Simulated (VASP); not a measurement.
# Cs2KCrSe6 (Fm-3m) in VASP: single point with PBEsol

Aim: the single point of Cs2KCrSe6 with PBEsol.

Program: VASP 6.6.1. These are calculated values, not measurements. Logs are shortened: lines on timing, memory, paths and dates and some standing lists are left out, and cuts for length are marked.

## Step 1: The cell of the first run

The structure is cubic, space group Fm-3m (No. 225). Conventional cell: a = 10.026 Å, b = 10.026 Å, c = 10.026 Å, α = 90.00°, β = 90.00°, γ = 90.00°. Within 3.8 Å of K (site symmetry m-3m) lie 6 Se at 2.86 Å. Within 2.9 Å of Cr (site symmetry m-3m) lie 6 Se at 2.16 Å. Within 2.9 Å of Se (site symmetry 4mm) lie 1 Cr at 2.16 Å and 1 K at 2.86 Å. Cs (site symmetry -43m) has 12 Se at 3.56 Å and 4 K at 4.34 Å and 4 Cr at 4.34 Å within 4.7 Å.

## Step 2: Single point, PBEsol

Input file INCAR:

```
ALGO = Normal ; EDIFF = 1E-6
ENCUT = 520 ; GGA = PS
ISIF = 2 ; ISMEAR = 1
LASPH = T ; LCHARG = F
LREAL = F ; LWAVE = F
NBANDS = 48 ; NELM = 80
PREC = Accurate ; SIGMA = 0.1725
```

Input file KPOINTS:

```
k-points
0
Gamma
  3 3 3
```

Input file POSCAR:

```
Cs2KCrSe6
1.0
    0.0000000000      5.0131390000      5.0131390000
    5.0131390000      0.0000000000      5.0131390000
    5.0131390000      5.0131390000      0.0000000000
K Cr Se Cs
1 1 6 2
Direct
    0.5000000000      0.5000000000      0.5000000000
    0.0000000000      0.0000000000      0.0000000000
    0.7850000000      0.2150000000      0.2150000000
    0.2150000000      0.7850000000      0.2150000000
    0.2150000000      0.7850000000      0.7850000000
    0.7850000000      0.2150000000      0.7850000000
    0.2150000000      0.2150000000      0.7850000000
    0.7850000000      0.7850000000      0.2150000000
    0.2500000000      0.2500000000      0.2500000000
    0.7500000000      0.7500000000      0.7500000000
```

Potentials or basis: VASP PAW PBE potentials, release 64 (K_sv, Cr_pv, Se, Cs_sv).

Started as:

```
> cat potpaw_PBE.64/K_sv/POTCAR potpaw_PBE.64/Cr_pv/POTCAR potpaw_PBE.64/Se/POTCAR potpaw_PBE.64/Cs_sv/POTCAR > POTCAR
> mpirun -np 1 vasp_std > vasp.out
```

OUTCAR:

```text
EDIFF = 1E-6
   ENCUT = 520
   GGA = PS
   ISIF = 2
   ISMEAR = 1
   LASPH = T
   LREAL = F
   NELM = 80
   PREC = Accurate

 ion  position               nearest neighbor table
   1  0.500  0.500  0.500-   3 2.86   4 2.86   5 2.86   6 2.86   7 2.86   8 2.86
   2  0.000  0.000  0.000-   3 2.16   4 2.16   5 2.16   6 2.16   7 2.16   8 2.16
   3  0.785  0.215  0.215-   2 2.16   1 2.86
   4  0.215  0.785  0.215-   2 2.16   1 2.86
   5  0.215  0.785  0.785-   2 2.16   1 2.86
   6  0.785  0.215  0.785-   2 2.16   1 2.86
   7  0.215  0.215  0.785-   2 2.16   1 2.86
   8  0.785  0.785  0.215-   2 2.16   1 2.86
   9  0.250  0.250  0.250-
  10  0.750  0.750  0.750-

  LATTYP: Found a face centered cubic cell.
 ALAT       =    10.0262780000

  Lattice vectors:

 A1 = (   0.0000000000,   5.0131390000,   5.0131390000)
 A2 = (   5.0131390000,   0.0000000000,   5.0131390000)
 A3 = (   5.0131390000,   5.0131390000,   0.0000000000)

Analysis of symmetry for initial positions (statically):
=====================================================================
 Subroutine PRICEL returns:
 Original cell was already a primitive cell.

 Routine SETGRP: Setting up the symmetry group for a
 face centered cubic supercell.

 Subroutine GETGRP returns: Found 48 space group operations
 (whereof 48 operations were pure point group operations)
 out of a pool of 48 trial point group operations.

The static configuration has the point symmetry O_h .

Analysis of symmetry for dynamics (positions and initial velocities):
=====================================================================
 Subroutine PRICEL returns:
 Original cell was already a primitive cell.

 Routine SETGRP: Setting up the symmetry group for a
 face centered cubic supercell.

 Subroutine GETGRP returns: Found 48 space group operations
 (whereof 48 operations were pure point group operations)
 out of a pool of 48 trial point group operations.

The dynamic configuration has the point symmetry O_h .

 Subroutine INISYM returns: Found 48 space group operations
 (whereof 48 operations are pure point group operations),
 and found     1 'primitive' translations

----------------------------------------------------------------------------------------

[... 92 lines left out ...]
   NFREE  =      0    steps in history (QN), initial steepest desc. (CG)
   ISIF   =      2    stress and relaxation
   ISYM   =      2    0-nonsym 1-usesym 2-fastsym
   POTIM  = 0.5000    time-step for ionic-motion
   TEBEG  =    0.0;   TEEND  =   0.0 temperature during run
   PSTRESS=    0.0 pullay stress
   NELECT =      75.0000    total number of electrons
   NUPDOWN=      -1.0000    fix difference up-down
   EMIN   =  10.00;   EMAX   =-10.00  energy-range for DOS
   EFERMI =   0.00;   METHOD = LEGACY
   ISMEAR =     1;   SIGMA  =   0.17  broadening in eV -4-tet -1-fermi 0-gaus
   EFERMI_NEDOS =   21; number of points for ismear=-14 and -15
   IALGO  =     38    algorithm
   IMIX   =      4    mixing-type and parameters
     AMIX     =   0.40;   BMIX     =  1.00
     AMIX_MAG =   1.60;   BMIX_MAG =  1.00
  volume/ion in A,a.u.               =      25.20       170.04
  Fermi-wavevector in a.u.,A,eV,Ry     =   1.093055  2.065575 16.255834  1.194770
  Thomas-Fermi vector in A             =   2.229333
   LORBIT       =      0    0 simple, 1 ext, 2 COOP (PROOUT), +10 PAW based schemes
   GGA     = PS    functional components
   LHFCALC =     F    Hartree Fock is set to
   AEXX    =    0.0000 exact exchange contribution
   IVDW    =     0    specifies the selected vdW correction
   LEPSILON=     F    determine dielectric tensor
   LRPA    =     F    only Hartree local field effects (RPA)
 non-spin polarized calculation
 Methfessel and Paxton  Order N= 1 SIGMA  =   0.17
  energy-cutoff  :      520.00
  volume of cell :      251.98
 maximum number of plane-waves:      6855
 NGX is ok and might be reduce to    54
   NGX = 27   NGY = 27   NGZ = 27

 number of electron      74.9999984 magnetization

 Free energy of the ion-electron system (eV)
  ---------------------------------------------------
  ext. energy  EPLUGINS =         0.00000000
  ---------------------------------------------------
  free energy    TOTEN  =       -37.02376532 eV

  energy without entropy =      -36.99113607  energy(sigma->0) =      -37.01288891

 E-fermi :   3.2422     XC(G=0):  -9.7193

 val. band max:        3.2110332788   @ k =   0.3333   0.0000   0.0000
 cond. band min:       3.2800593000   @ k =   0.3333   0.0000   0.0000
 fundamental gap:      0.0690260212
 Fermi energy:         3.2422121718

 k-point     1 :       0.0000    0.0000    0.0000
  band No.  band energies     occupation
      1     -40.4146      2.00000
      2     -40.4146      2.00000
      3     -40.4146      2.00000
      4     -25.6990      2.00000
      5     -17.5553      2.00000
      6     -17.5097      2.00000
[... 193 lines left out ...]
     47       8.9482      0.00000
     48       9.3511      0.00000

------------------------ aborting loop because EDIFF is reached ----------------------------------------

  FORCE on cell =-STRESS in cart. coord.  units (eV):
  Direction    XX          YY          ZZ          XY          YZ          ZX
  --------------------------------------------------------------------------------------
  -------------------------------------------------------------------------------------
  Total       22.7404570     22.7404570     22.7404570     -0.0000000      0.0000000     -0.0000000
  in kB      144.5940874    144.5940874    144.5940874     -0.0000000      0.0000000     -0.0000000
  external PRESSURE =     144.5940874 kB  Pullay stress =       0.0000000 kB

 VOLUME and BASIS-vectors are now :
 -----------------------------------------------------------------------------
  energy-cutoff  :      520.00
  volume of cell :      251.98
      direct lattice vectors                 reciprocal lattice vectors
     0.000000000  5.013139000  5.013139000    -0.099737909  0.099737909  0.099737909
     5.013139000  0.000000000  5.013139000     0.099737909 -0.099737909  0.099737909
     5.013139000  5.013139000  0.000000000     0.099737909  0.099737909 -0.099737909

 POSITION                                       TOTAL-FORCE (eV/Angst)
 -----------------------------------------------------------------------------------
      5.01314      5.01314      5.01314        -0.000000     -0.000000      0.000000
      0.00000      0.00000      0.00000        -0.000000     -0.000000      0.000000
      2.15565      5.01314      5.01314         3.529593     -0.000000      0.000000
      5.01314      2.15565      5.01314        -0.000000      3.529593      0.000000
      7.87063      5.01314      5.01314        -3.529593     -0.000000      0.000000
      5.01314      7.87063      5.01314        -0.000000     -3.529593      0.000000
      5.01314      5.01314      2.15565        -0.000000     -0.000000      3.529593
      5.01314      5.01314      7.87063        -0.000000     -0.000000     -3.529593
      2.50657      2.50657      2.50657        -0.000000      0.000000      0.000000
      7.51971      7.51971      7.51971        -0.000000     -0.000000      0.000000
 -----------------------------------------------------------------------------------
    total drift:                                0.000000     -0.000000      0.000000

  FREE ENERGIE OF THE ION-ELECTRON SYSTEM (eV)
  ---------------------------------------------------
  free  energy   TOTEN  =       -37.0237653215 eV

  energy  without entropy=      -36.9911360723  energy(sigma->0) =      -37.01288891
```

OSZICAR:

```text
N       E                     dE             d eps       ncg     rms          rms(c)
DAV:   1     0.578731663973E+03    0.57873E+03   -0.33866E+04   416   0.138E+03
DAV:   2     0.132313065259E+02   -0.56550E+03   -0.54955E+03   448   0.310E+02
DAV:   3    -0.402846886965E+02   -0.53516E+02   -0.51872E+02   520   0.928E+01
DAV:   4    -0.416639457870E+02   -0.13793E+01   -0.13735E+01   528   0.142E+01
DAV:   5    -0.417142131327E+02   -0.50267E-01   -0.50258E-01   632   0.200E+00    0.298E+01
DAV:   6    -0.652013960436E+02   -0.23487E+02   -0.13390E+02   432   0.576E+01    0.519E+01
DAV:   7    -0.366823594662E+02    0.28519E+02   -0.46721E+01   440   0.782E+01    0.847E+00
DAV:   8    -0.370961292574E+02   -0.41377E+00   -0.64266E+00   424   0.699E+00    0.410E+00
DAV:   9    -0.370344041066E+02    0.61725E-01   -0.34748E-01   448   0.253E+00    0.200E+00
DAV:  10    -0.370784643774E+02   -0.44060E-01   -0.37373E-01   512   0.240E+00    0.313E+00
DAV:  11    -0.370485803872E+02    0.29884E-01   -0.39392E-01   480   0.262E+00    0.247E+00
DAV:  12    -0.370257795267E+02    0.22801E-01   -0.10195E-01   456   0.135E+00    0.634E-01
DAV:  13    -0.370239287600E+02    0.18508E-02   -0.25485E-03   456   0.257E-01    0.223E-01
DAV:  14    -0.370237744901E+02    0.15427E-03   -0.20345E-04   528   0.713E-02    0.979E-02
DAV:  15    -0.370237685927E+02    0.58973E-05   -0.34242E-05   464   0.255E-02    0.288E-02
DAV:  16    -0.370237655706E+02    0.30221E-05   -0.88032E-06   472   0.139E-02    0.954E-03
DAV:  17    -0.370237653215E+02    0.24915E-06   -0.11682E-06   296   0.476E-03
   1 F= -.37023765E+02 E0= -.37012889E+02  d E =-.326292E-01
```

Run time: 2 min. Hardware: 1 thread of Intel Xeon Platinum 8375C at 2.90GHz (Ice Lake), shared host; peak memory 0.42 GiB.

Results:

```
Free energy            : -37.0238 eV
Pressure               : 14.5 GPa
Largest force          : 3.530 eV/Å
Band gap on the k mesh : zero (an odd number of electrons rules out a gap without spin polarisation)
```

Forces in eV/Å, atoms in the order of the input:
```
K    0.000  0.000  0.000
Cr   0.000  0.000  0.000
Se   3.530  0.000  0.000
Se   0.000  3.530  0.000
Se  -3.530  0.000  0.000
Se   0.000 -3.530  0.000
Se   0.000  0.000  3.530
Se   0.000  0.000 -3.530
Cs   0.000  0.000  0.000
Cs   0.000  0.000  0.000
```

Caveat: the k points lie up to 0.36 Å⁻¹ apart, too coarse for converged energies and pressures of a metal; the PAW data sets were made with another functional, which shifts forces and pressure a little; spin-orbit coupling is left out, which moves the levels of the heavy elements; the run has no spin polarisation. Spin polarisation is off, so any magnetic state and its effect on volume and gap are missing.
